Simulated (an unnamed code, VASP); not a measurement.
One calculation of Na3Tl2Cl, two programs

```
CELL_PARAMETERS angstrom
6.50242 0.00000 0.00000
-3.25121 5.63126 0.00000
0.00000 0.00000 5.29834
ATOMIC_POSITIONS crystal
Na 0.50000 0.00000 0.50000
Na 0.00000 0.50000 0.50000
Na 0.50000 0.50000 0.50000
Tl 0.33333 0.66667 0.00000
Tl 0.66667 0.33333 0.00000
Cl 0.00000 0.00000 0.00000
```

Change from the starting cell: species swapped into the LaCu2Ni3 type (P6/mmm, No. 191).

Alike in both runs: task relaxation of cell and atoms; functional PBE; k mesh 9 × 9 × 8; occupations gaussian, width 0.1 eV; no spin polarisation.

```csv
,VASP,unnamed code
version,VASP 6.6.1,unnamed code
potentials or method,"VASP PAW PBE potentials, release 64 (Na_pv, Tl_d, Cl)","scalar-relativistic, plane waves, PAW"
plane-wave cutoff (eV),500,420
valence electrons in the cell,54,60
```

```tsv
	VASP	unnamed code	unnamed code less VASP
gap on the k mesh at the Fermi level, each at its own relaxed structure (eV)	none	none	-
relaxed volume (Å³/atom)	32.68	32.72	+0.045
relaxed length of the cell vector where the two differ most in proportion (Å)	5.420	5.428	+0.0076
```

A gap of «none» marks a metal or a gap that the smearing closes. VASP's potentials hold 54 valence electrons a cell and the unnamed code's 60, so a difference there can come from the potentials and not from the codes.

Spin-orbit coupling is off throughout.

Cost of the runs:

- unnamed code: 78 s of wall time on 1 thread of an Arm Neoverse V2, started by `dft run input.yaml --threads 1 --pin off --max-ram 2048MiB --backend cpu --events-out ev --progress --plain --runs-dir out`.

Each run was timed once on a shared host, so it is rough. The unnamed code's time covers its whole relaxation, of 4 steps. The unnamed code was a development build. These times show the scale of the cost.
